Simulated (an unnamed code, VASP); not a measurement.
## GaN: VASP beside the unnamed code

Contents of INCAR:

```
SYSTEM = GaN
ALGO = Normal
EDIFF = 1E-7
ENCUT = 520
GGA = PE
ISIF = 2
ISMEAR = 0
LASPH = .True.
LCHARG = .False.
LREAL = .False.
LWAVE = .False.
NBANDS = 66
NELM = 100
PREC = Accurate
SIGMA = 0.05
```

File KPOINTS:

```
k-points
0
Gamma
  10 10 2
  0 0 0
```

The input POSCAR:

```
GaN
1.0
    2.2535006075     -2.2535006075      0.0000000000
    2.2535006075      0.0000000000     -2.2535006075
   12.0188201400      7.5115935750      7.5115935750
Ga N
6 6
Direct
    0.6250201400      0.6250201400      0.0624666667
   -0.5972298600     -0.5972298600      0.8958000000
    0.1805701400      0.1805701400      0.2291333333
    0.2916701400      0.2916701400      0.5624666667
   -0.2638798600     -0.2638798600      0.3958000000
   -0.1527798600     -0.1527798600      0.7291333333
    0.3750076400      0.3750076400      0.4374666667
    0.8194576400      0.8194576400      0.2708000000
   -0.0694423600     -0.0694423600      0.6041333333
    0.0416576400      0.0416576400      0.9374666667
   -0.5138923600     -0.5138923600      0.7708000000
    0.2639076400      0.2639076400      0.1041333333
```

Input for the unnamed code:

```yaml
crystal:
  lattice:
    - [2.2535006075, -2.2535006075, 0.0]
    - [2.2535006075, 0.0, -2.2535006075]
    - [12.01882014, 7.511593575, 7.511593575]
  atoms:
    - { symbol: Ga, position: [0.62502014, 0.62502014, 0.0624666667] }
    - { symbol: Ga, position: [-0.59722986, -0.59722986, 0.8958] }
    - { symbol: Ga, position: [0.18057014, 0.18057014, 0.2291333333] }
    - { symbol: Ga, position: [0.29167014, 0.29167014, 0.5624666667] }
    - { symbol: Ga, position: [-0.26387986, -0.26387986, 0.3958] }
    - { symbol: Ga, position: [-0.15277986, -0.15277986, 0.7291333333] }
    - { symbol: "N", position: [0.37500764, 0.37500764, 0.4374666667] }
    - { symbol: "N", position: [0.81945764, 0.81945764, 0.2708] }
    - { symbol: "N", position: [-0.06944236, -0.06944236, 0.6041333333] }
    - { symbol: "N", position: [0.04165764, 0.04165764, 0.9374666667] }
    - { symbol: "N", position: [-0.51389236, -0.51389236, 0.7708] }
    - { symbol: "N", position: [0.26390764, 0.26390764, 0.1041333333] }
basis:
  ecutwfc: 420
kpoints:
  mp_grid: { grid: [10, 10, 2] }
hamiltonian:
  xc: pbe
scf:
  occupations: { method: gaussian, width: 0.05 }
output:
  forces: true
  stress: true
  eigenvalues: true
```

Alike in both runs: task single point; functional PBE; k mesh 10 × 10 × 2; occupations gaussian, width 0.05 eV; no spin polarisation.

|  | VASP | unnamed code |
| --- | --- | --- |
| version | VASP 6.6.1 | unnamed code |
| potentials or method | VASP PAW PBE potentials, release 64 (Ga_d, N), cutoff 520 eV | scalar-relativistic, plane waves, PAW |
| valence electrons in the cell | 108 | 108 |

```tsv
	VASP	unnamed code	unnamed code less VASP
gap on the k mesh at the Fermi level (eV)	1.35	1.34	-0.012
least direct gap on the mesh (eV)	1.35	1.34	-0.012
pressure (GPa)	3.5	3.5	-0.03
traceless stress, the component that is largest in VASP (GPa)	0.80	0.82	+0.021
rms of the force components (eV/Å)	0.195	0.196	+0.0006
```

Atom by atom the forces differ by 0.002 eV/Å (rms over components). The functional is the same, so the differences come from potentials, cutoffs and numerics.

Time and hardware:

|  | VASP | unnamed code |
| --- | --- | --- |
| wall time | not given | 8.3 s |
| run on | 1 core | 2 threads |
| processor | AMD EPYC 9R45 (Zen 5) | AMD EPYC 9R45 (Zen 5) |
| launch command | `mpirun -np 1 vasp_std > vasp.out` | `dft run input.yaml --threads 2 --pin off --max-ram 5120MiB --backend cpu --events-out ev --progress --plain --runs-dir out` |

Each run was timed once on a host shared with other jobs, which can slow it. A run may also have computed things that aren't shown. The unnamed code was a development build.
